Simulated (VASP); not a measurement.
Wanted: the native input for a VASP 6.6.1 run.

```yaml
Task: single point
Functional: PBE
Dispersion: D3(BJ)
Potentials_or_basis: VASP PAW PBE potentials, release 64 (Te, Mo_sv)
Cutoff: 500 eV
k_mesh: 9 × 9 × 2
Occupations: gaussian, width 0.02 eV
Spin: no spin polarisation
Dipole_correction: no
Further_INCAR_settings: ALGO = Normal; EDIFF = 1e-06; NBANDS = 49
```

The structure of Te2Mo lies in POSCAR:

```
Te2Mo
1.0
    3.4961455212      0.0000000000      0.0000000000
   -1.7480727606      3.0277508367      0.0000000000
    0.0000000000      0.0000000000     21.3114065903
Te Mo
6 3
Direct
    0.0000000000      0.0000000000      0.9147287857
    0.3333333333      0.6666666667      0.5934532816
    0.3333333333      0.6666666667      0.2359397700
    0.3333333333      0.6666666667      0.7640602300
    0.3333333333      0.6666666667      0.4065467184
    0.0000000000      0.0000000000      0.0852712143
    0.0000000000      0.0000000000      0.6787239687
    0.0000000000      0.0000000000      0.3212760313
    0.3333333333      0.6666666667      0.0000000000
```

One way to write it, as run:

INCAR

```
  PREC = Accurate
  ENCUT = 500
  EDIFF = 1E-6
  ISMEAR = 0
  SIGMA = 0.02
  LREAL = False
  LASPH = True
  NELM = 120
  ALGO = Normal
  ISIF = 2
  LWAVE = False
  LCHARG = False
  GGA = PE
  IVDW = 12
  NBANDS = 49
  GGA_COMPAT = False
```

KPOINTS

```
regular mesh
0
Gamma
  9 9 2
```

Potentials or basis: VASP PAW PBE potentials, release 64 (Te, Mo_sv).

The run is started by

```sh
$ cat potpaw_PBE.64/Te/POTCAR potpaw_PBE.64/Mo_sv/POTCAR > POTCAR
$ mpirun -np 1 vasp_std > vasp.out
```

It gave:

```
Pressure                   : 0.0 GPa
Largest force              : 0.015 eV/Å
Band gap on the k mesh     : 0.73 eV (least direct gap 1.10 eV)
Dispersion energy per atom : -0.536 eV
```

Caveat: spin-orbit coupling is left out, which moves the levels of the heavy elements.

It took 14 min on 1 thread of Intel Xeon 8259CL (shared host), peak memory 0.46 GiB.
